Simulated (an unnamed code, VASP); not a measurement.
**Two plane-wave programs on Mg5TlO4**

```
Mg Tl O
1.0
     3.30537    0.00000    0.00000
     0.00000    3.30537    0.00000
     0.00000    0.00000   16.59016
Mg Tl O
5 1 4
Cartesian
  1.6527 1.6527 1.6859
  1.6527 1.6527 4.9810
  1.6527 1.6527 8.2951
  1.6527 1.6527 11.6092
  1.6527 1.6527 14.9042
  0.0000 0.0000 0.0000
  0.0000 0.0000 3.3174
  0.0000 0.0000 6.6418
  0.0000 0.0000 9.9483
  0.0000 0.0000 13.2728
```

Change from the starting cell: species swapped into the CeY4Zn5 type (P4/mmm, No. 123).

Alike in both runs: task relaxation of cell and atoms; functional PBE; k mesh 6 × 6 × 1; occupations gaussian, width 0.1 eV; no spin polarisation.

|  | VASP | unnamed code |
| --- | --- | --- |
| version | VASP 6.6.1 | unnamed code |
| potentials or method | VASP PAW PBE potentials, release 64 (Mg, Tl_d, O), cutoff 600 eV | scalar-relativistic, plane waves, PAW |
| valence electrons in the cell | 47 | 87 |

|  | VASP | unnamed code | unnamed code less VASP |
| --- | --- | --- | --- |
| gap on the k mesh at the Fermi level, each at its own relaxed structure (eV) | none | none | - |
| relaxed volume (Å³/atom) | 12.31 | 12.35 | +0.036 |
| relaxed length of the cell vector where the two differ most in proportion (Å) | 15.808 | 15.758 | -0.0499 |

A gap of «none» marks a metal or a gap that the smearing closes. VASP's potentials hold 47 valence electrons a cell and the unnamed code's 87, so a difference there can come from the potentials and not from the codes.

The k mesh is coarse, so the values compare programs but aren't converged. Spin-orbit coupling is off throughout. Noted on VASP's run: the volume moved by over 15 %.

Time and hardware:

|  | VASP | unnamed code |
| --- | --- | --- |
| wall time | not given | 47 s |
| run on | 1 core | 1 thread |
| processor | AMD EPYC 9R45 (Zen 5) | Intel Xeon at 2.6 GHz (Ice Lake) |
| launch command | `mpirun -np 1 vasp_std > vasp.out` | `dft run input.yaml --threads 1 --pin off --max-ram 2560MiB --backend cpu --events-out ev --progress --plain --runs-dir out` |

Each time is that of a single run on a host shared with other jobs, which can slow it. The unnamed code's time covers its whole relaxation, of 10 steps. The unnamed code was a development build. These times show the scale of the cost.
